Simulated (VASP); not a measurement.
## Ti: single point with r2SCAN

Crystal: Ti.

```xyz
1
Lattice="-1.6820 1.6820 1.5590 1.6820 -1.6820 1.5590 1.6820 1.6820 -1.5590" Properties=species:S:1:pos:R:3 pbc="T T T"
Ti    0.0000    0.0000    0.0000
```

This cell differs from its parent crystal: strain +0.025 along x and y, -0.050 along z.

```
Program             : VASP 6.6.1
Task                : single point
Functional          : r2SCAN
Potentials or basis : VASP PAW PBE potentials, release 64 (Ti_sv)
Cutoff              : 520 eV
k mesh              : 20 × 20 × 20
Occupations         : gaussian, width 0.15 eV
Spin                : no spin polarisation
```

* Pressure: -2.1 GPa
* Band gap on the k mesh: zero (bands 6 and 7 overlap by 1.70 eV)

Stress tensor (GPa, compression positive):
```
-1.37  0.00  0.00
 0.00 -1.37  0.00
 0.00  0.00 -3.69
```

Levels at points of the mesh, in eV from the Fermi level:
```tsv
k point	band 2	band 3	band 4	band 5	band 6	band 7	band 8	band 9	band 10	band 11
(0.00, 0.00, 0.00)	-33.79	-33.78	-33.78	-6.32	0.72	1.35	1.35	2.45	3.17	17.49
(0.50, 0.00, 0.00)	-34.45	-34.00	-33.81	-2.54	-0.55	1.11	2.88	3.47	4.37	9.19
(0.50, 0.50, 0.00)	-34.45	-33.96	-33.77	-2.58	0.17	0.55	2.39	3.05	4.33	8.60
(0.50, 0.50, 0.50)	-34.26	-34.26	-34.17	-2.30	-2.14	4.00	4.00	4.09	7.86	7.86
```

It took 20 min on 1 thread of AMD EPYC 7R43 64-Core Processor (Zen 3), with other jobs on the host, peak memory 0.21 GiB.

Caveat: the cell differs from its parent crystal (strain +0.025 along x and y, -0.050 along z); the PAW data sets were made with another functional, which shifts forces and pressure a little.
